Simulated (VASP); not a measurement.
# Hf2N in VASP: notebook, part 2 of 2

VASP 6.6.1. The steps go on from the part before.

## Step 3: Single point, PBEsol

This run uses another cell than the first one.

The input, INCAR:

```
  PREC = Accurate
  ENCUT = 520
  EDIFF = 1E-6
  ISMEAR = 0
  SIGMA = 0.1
  LREAL = False
  LASPH = True
  NELM = 120
  ALGO = Normal
  ISIF = 2
  LWAVE = False
  LCHARG = False
  LDIPOL = True
  IDIPOL = 3
  DIPOL = 0.5 0.5 0.500
  GGA = PS
  NBANDS = 62
  GGA_COMPAT = False
  NELMDL = -8
```

The input, KPOINTS:

```
Automatic mesh
0
Gamma
  12 12 1
```

The input, POSCAR:

```
Hf2N
1.0
    3.1933492915      0.0000000000      0.0000000000
   -1.5966746458      2.7655216096      0.0000000000
    0.0000000000      0.0000000000     32.9303964905
Hf N
8 4
Direct
    0.6666666667      0.3333333333      0.2277531035
    0.0000000000      0.0000000000      0.3040965327
    0.6666666667      0.3333333333      0.3829624090
    0.3333333333      0.6666666667      0.4618282854
    0.6666666667      0.3333333333      0.5381717146
    0.3333333333      0.6666666667      0.6170375910
    0.0000000000      0.0000000000      0.6959034673
    0.3333333333      0.6666666667      0.7722468965
    0.3333333333      0.6666666667      0.3439635134
    0.0000000000      0.0000000000      0.4219613047
    0.0000000000      0.0000000000      0.5780386953
    0.6666666667      0.3333333333      0.6560364866
```

Potentials or basis: VASP PAW PBE potentials, release 64 (Hf_pv, N).

Command:

```bash
$ cat potpaw_PBE.64/Hf_pv/POTCAR potpaw_PBE.64/N/POTCAR > POTCAR
$ mpirun -np 1 vasp_std > vasp.out
```

OUTCAR:

```text
PREC = Accurate
   ENCUT = 520
   EDIFF = 1E-6
   ISMEAR = 0
   LREAL = False
   LASPH = True
   NELM = 120
   ISIF = 2
   GGA = PS
   NELMDL = -8

 ion  position               nearest neighbor table
   1  0.667  0.333  0.228-   2 3.12   2 3.12   2 3.12
   2  0.000  0.000  0.304-   9 2.26   9 2.26   9 2.26   1 3.12   1 3.12   1 3.12   3 3.18   3 3.18
                             3 3.18
   3  0.667  0.333  0.383-   9 2.25   9 2.25   9 2.25  10 2.25  10 2.25  10 2.25   2 3.18   2 3.18
                             2 3.18   4 3.18   4 3.18   4 3.18
   4  0.333  0.667  0.462-  10 2.26  10 2.26  10 2.26   5 3.12   5 3.12   5 3.12   3 3.18   3 3.18
                             3 3.18
   5  0.667  0.333  0.538-  11 2.26  11 2.26  11 2.26   4 3.12   4 3.12   4 3.12   6 3.18   6 3.18
                             6 3.18
   6  0.333  0.667  0.617-  12 2.25  12 2.25  12 2.25  11 2.25  11 2.25  11 2.25   7 3.18   7 3.18
                             7 3.18   5 3.18   5 3.18   5 3.18
   7  0.000  0.000  0.696-  12 2.26  12 2.26  12 2.26   8 3.12   8 3.12   8 3.12   6 3.18   6 3.18
                             6 3.18
   8  0.333  0.667  0.772-   7 3.12   7 3.12   7 3.12
   9  0.333  0.667  0.344-   3 2.25   3 2.25   3 2.25   2 2.26   2 2.26   2 2.26
  10  0.000  0.000  0.422-   3 2.25   3 2.25   3 2.25   4 2.26   4 2.26   4 2.26
  11  0.000  0.000  0.578-   6 2.25   6 2.25   6 2.25   5 2.26   5 2.26   5 2.26
[... 1454 lines left out ...]
  -------------------------------------------------------------------------------------
  Total       -5.4621005     -5.4621005     -2.8852303      0.0000000      0.0000000     -0.0000000
  in kB      -30.0919152    -30.0919152    -15.8953692      0.0000000      0.0000000     -0.0000000
  external PRESSURE =     -25.3597332 kB  Pullay stress =       0.0000000 kB

 VOLUME and BASIS-vectors are now :
 -----------------------------------------------------------------------------
  energy-cutoff  :      520.00
  volume of cell :      290.82
      direct lattice vectors                 reciprocal lattice vectors
     3.193349292  0.000000000  0.000000000     0.313150836  0.180797719  0.000000000
    -1.596674646  2.765521610  0.000000000     0.000000000  0.361595439  0.000000000
     0.000000000  0.000000000 32.930396491     0.000000000  0.000000000  0.030367080

 POSITION                                       TOTAL-FORCE (eV/Angst)
 -----------------------------------------------------------------------------------
      1.59667      0.92184      7.50000         0.000000      0.000000      0.437263
      0.00000      0.00000     10.01402         0.000000     -0.000000     -0.515921
      1.59667      0.92184     12.61110         0.000000     -0.000000      0.309037
     -0.00000      1.84368     15.20819         0.000000      0.000000     -0.208477
      1.59667      0.92184     17.72221         0.000000     -0.000000      0.208477
     -0.00000      1.84368     20.31929        -0.000000      0.000000     -0.309037
      0.00000      0.00000     22.91638        -0.000000      0.000000      0.515921
     -0.00000      1.84368     25.43040         0.000000     -0.000000     -0.437263
     -0.00000      1.84368     11.32685         0.000000     -0.000000      0.014142
      0.00000      0.00000     13.89535        -0.000000      0.000000     -0.075448
      0.00000      0.00000     19.03504         0.000000     -0.000000      0.075448
      1.59667      0.92184     21.60354        -0.000000      0.000000     -0.014142
 -----------------------------------------------------------------------------------
    total drift:                                0.000000      0.000000     -0.000000

  FREE ENERGIE OF THE ION-ELECTRON SYSTEM (eV)
  ---------------------------------------------------
  free  energy   TOTEN  =      -132.3927326889 eV

  energy  without entropy=     -132.3556307118  energy(sigma->0) =     -132.37418170

 vacuum level on the upper side and lower side of the slab         6.548         6.548
```

OSZICAR:

```text
N       E                     dE             d eps       ncg     rms          rms(c)
DAV:   1     0.599575874761E+03    0.59958E+03   -0.55509E+04  2668   0.149E+03
DAV:   2    -0.897570110116E+02   -0.68933E+03   -0.66685E+03  2840   0.396E+02
DAV:   3    -0.145975586208E+03   -0.56219E+02   -0.55162E+02  3072   0.829E+01
[... 51 lines left out ...]
DAV:  55    -0.132392725043E+03   -0.36476E-05   -0.42804E-07  1462   0.259E-03    0.193E-02
DAV:  56    -0.132392728327E+03   -0.32836E-05   -0.69540E-07  1524   0.251E-03    0.153E-02
DAV:  57    -0.132392730194E+03   -0.18672E-05   -0.25232E-07  1386   0.187E-03    0.112E-02
DAV:  58    -0.132392732175E+03   -0.19811E-05   -0.19206E-07  1538   0.124E-03    0.741E-03
DAV:  59    -0.132392732689E+03   -0.51359E-06   -0.32422E-07  1426   0.192E-03
   1 F= -.13239273E+03 E0= -.13237418E+03  d E =-.371020E-01
```

stdout:

```text
POSCAR found type information on POSCAR HfN
 POSCAR found :  2 types and      12 ions
 scaLAPACK will be used
 -----------------------------------------------------------------------------
|                                                                             |
|                                                                             |
|     You enforced a specific xc type in the INCAR file but a different       |
|     I HOPE YOU KNOW WHAT YOU ARE DOING!                                     |
|                                                                             |
 -----------------------------------------------------------------------------

 LDA part: xc-table for (Slater+PW92), standard interpolation
 POSCAR, INCAR and KPOINTS ok, starting setup
 FFT: planning ... GRIDC
 FFT: planning ... GRID_SOFT
 FFT: planning ... GRID
 WAVECAR not read
 entering main loop
```

Wall time 36 min (1 thread of Oxide Virtual Turin-like, shared host); peak memory 0.5 GiB.

Results:

| Item | Value |
| --- | --- |
| Free energy | -132.3927 eV |
| Largest force | 0.516 eV/Å |
| Band gap on the k mesh | zero (bands 50 and 51 overlap by 0.86 eV) |

Forces in eV/Å, atoms in the order of the input:
```
Hf   0.000  0.000  0.437
Hf   0.000  0.000 -0.516
Hf   0.000  0.000  0.309
Hf   0.000  0.000 -0.208
Hf   0.000  0.000  0.208
Hf   0.000  0.000 -0.309
Hf   0.000  0.000  0.516
Hf   0.000  0.000 -0.437
N    0.000  0.000  0.014
N    0.000  0.000 -0.075
N    0.000  0.000  0.075
N    0.000  0.000 -0.014
```

Levels at points of the mesh, in eV from the Fermi level:
| k point | band 48 | band 49 | band 50 | band 51 | band 52 | band 53 |
| --- | --- | --- | --- | --- | --- | --- |
| (0.00, 0.00, 0.00) | -0.01 | 0.40 | 0.40 | 0.45 | 0.53 | 0.53 |
| (0.50, 0.00, 0.00) | -0.54 | -0.35 | -0.31 | 0.04 | 0.37 | 0.94 |

Caveat: the PAW data sets were made with another functional, which shifts forces and pressure a little; spin-orbit coupling is left out, which moves the levels of the heavy elements.

## Step 4: Single point, PBEsol

This run uses another cell than the first one.

The input, INCAR:

```
PREC = Accurate ; ENCUT = 520
EDIFF = 1E-6 ; ISMEAR = 0
SIGMA = 0.1 ; LREAL = F
LASPH = T ; NELM = 120
ALGO = Normal ; ISIF = 2
LWAVE = F ; LCHARG = F
LDIPOL = T ; IDIPOL = 3
DIPOL = 0.5 0.5 0.500 ; GGA = PS
NBANDS = 62 ; GGA_COMPAT = F
NELMDL = -8
```

KPOINTS is that of step 3.

The input, POSCAR:

```
Hf2N
1.0
    3.1933492915      0.0000000000      0.0000000000
   -1.5966746458      2.7655216096      0.0000000000
    0.0000000000      0.0000000000     32.9303964905
Hf N
8 4
Direct
    0.6666666667      0.3333333333      0.2295863856
    0.0000000000      0.0000000000      0.3032485241
    0.6666666667      0.3333333333      0.3833740862
    0.3333333333      0.6666666667      0.4616065735
    0.6666666667      0.3333333333      0.5383934242
    0.3333333333      0.6666666667      0.6166259128
    0.0000000000      0.0000000000      0.6967514770
    0.3333333333      0.6666666667      0.7704136155
    0.3333333333      0.6666666667      0.3440344902
    0.0000000000      0.0000000000      0.4218919443
    0.0000000000      0.0000000000      0.5781080530
    0.6666666667      0.3333333333      0.6559655136
```

Command:

```bash
$ cat potpaw_PBE.64/Hf_pv/POTCAR potpaw_PBE.64/N/POTCAR > POTCAR
$ mpirun -np 1 vasp_std > vasp.out
```

It took 52 min on 1 thread of Oxide Virtual Turin-like, shared host; peak memory 0.5 GiB.

It converged, with:

- Free energy: -132.4431 eV
- Largest force: 0.079 eV/Å
- Band gap on the k mesh: zero (bands 50 and 51 overlap by 0.88 eV)

Forces on the atoms (eV/Å):
```
Hf   0.000  0.000  0.031
Hf   0.000  0.000  0.049
Hf   0.000  0.000  0.011
Hf   0.000  0.000 -0.079
Hf   0.000  0.000  0.079
Hf   0.000  0.000 -0.011
Hf   0.000  0.000 -0.049
Hf   0.000  0.000 -0.031
N    0.000  0.000  0.027
N    0.000  0.000 -0.033
N    0.000  0.000  0.033
N    0.000  0.000 -0.027
```

Levels at points of the mesh, in eV from the Fermi level:
```csv
k point,band 48,band 49,band 50,band 51,band 52,band 53
"(0.00, 0.00, 0.00)",-0.02,0.42,0.42,0.53,0.55,0.55
"(0.50, 0.00, 0.00)",-0.58,-0.40,-0.31,0.16,0.44,0.96
```

Caveat: the PAW data sets were made with another functional, which shifts forces and pressure a little; spin-orbit coupling is left out, which moves the levels of the heavy elements.

## Step 5: The runs side by side

```tsv
cell	gap on the mesh (eV)	largest force (eV/Å)
a = 3.193, b = 3.193, c = 24.930 Å, angles 90.0, 90.0, 120.0°, 12 atoms, atomic positions A	none	0.52
a = 3.193, b = 3.193, c = 32.930 Å, angles 90.0, 90.0, 120.0°, 12 atoms, atomic positions A	none	0.52
a = 3.193, b = 3.193, c = 32.930 Å, angles 90.0, 90.0, 120.0°, 12 atoms, atomic positions B	none	0.08
```

Alike in all rows: task single point; level PBEsol; potentials or basis VASP PAW PBE potentials, release 64 (Hf_pv, N); no spin polarisation; k mesh 12 × 12 × 1; cutoff (eV) 520; smearing gaussian 0.1 eV.

Caveats: the PAW data sets were made with another functional, which shifts forces and pressure a little; spin-orbit coupling is left out, which moves the levels of the heavy elements.

Absolute energies hang on the potentials; compare differences alone.
